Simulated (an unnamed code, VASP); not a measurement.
# Two plane-wave programs on Cs

File INCAR:

```
ALGO = Normal ; EDIFF = 1E-6
ENCUT = 520 ; GGA = PE
ISIF = 2 ; ISMEAR = -1
LASPH = True ; LCHARG = False
LREAL = False ; LWAVE = False
NBANDS = 10 ; NELM = 100
PREC = Accurate ; SIGMA = 0.05
```

Contents of KPOINTS:

```
k-points
0
Gamma
  10 10 10
```

Contents of POSCAR:

```
Cs
1.0
    0.0000000000      3.8769736737      3.8769736737
    3.8769736737      0.0000000000      3.8769736737
    3.8769736737      3.8769736737      0.0000000000
Cs
1
Direct
    0.0000000000      0.0000000000      0.0000000000
```

Input for the unnamed code:

```yaml
crystal:
  lattice:
    - [0.0, 3.8769736737, 3.8769736737]
    - [3.8769736737, 0.0, 3.8769736737]
    - [3.8769736737, 3.8769736737, 0.0]
  atoms:
    - { symbol: Cs, position: [0.0, 0.0, 0.0] }
kpoints:
  mp_grid: { grid: [10, 10, 10] }
scf:
  occupations: { method: fermi_dirac, width: 0.05 }
hamiltonian:
  xc: pbe
  pseudopotentials: { kind: nc }
output:
  forces: true
  stress: true
  eigenvalues: true
```

Change from the starting cell: volume scaled by 1, norm-conserving files.

Alike in both runs: task single point; functional PBE; k mesh 10 × 10 × 10; occupations fermi-dirac, width 0.05 eV; no spin polarisation.

|  | VASP | unnamed code |
| --- | --- | --- |
| version | VASP 6.6.1 | unnamed code |
| potentials or method | VASP PAW PBE potentials, release 64 (Cs_sv) | scalar-relativistic |
| plane-wave cutoff (eV) | 520 | 680 |
| valence electrons in the cell | 9 | 9 |

|  | VASP | unnamed code | unnamed code less VASP |
| --- | --- | --- | --- |
| pressure (GPa) | 0.0 | 0.0 | +0.01 |

Neither program's run includes spin-orbit coupling.

Time and hardware:

|  | unnamed code | VASP |
| --- | --- | --- |
| wall time | 5.4 s | not given |
| run on | 1 thread | 1 core |
| processor | Arm Neoverse V1 | Intel Xeon 6975P-C (Granite Rapids) |
| launch command | `dft run input.yaml --threads 1 --pin off --max-ram 2048MiB --backend cpu --events-out ev --progress --plain --runs-dir out` | `mpirun -np 1 vasp_std > vasp.out` |

Each run was timed once on a host shared with other jobs, which can slow it. A run may also have computed things that aren't shown. The unnamed code was a development build. These times show the scale of the cost.
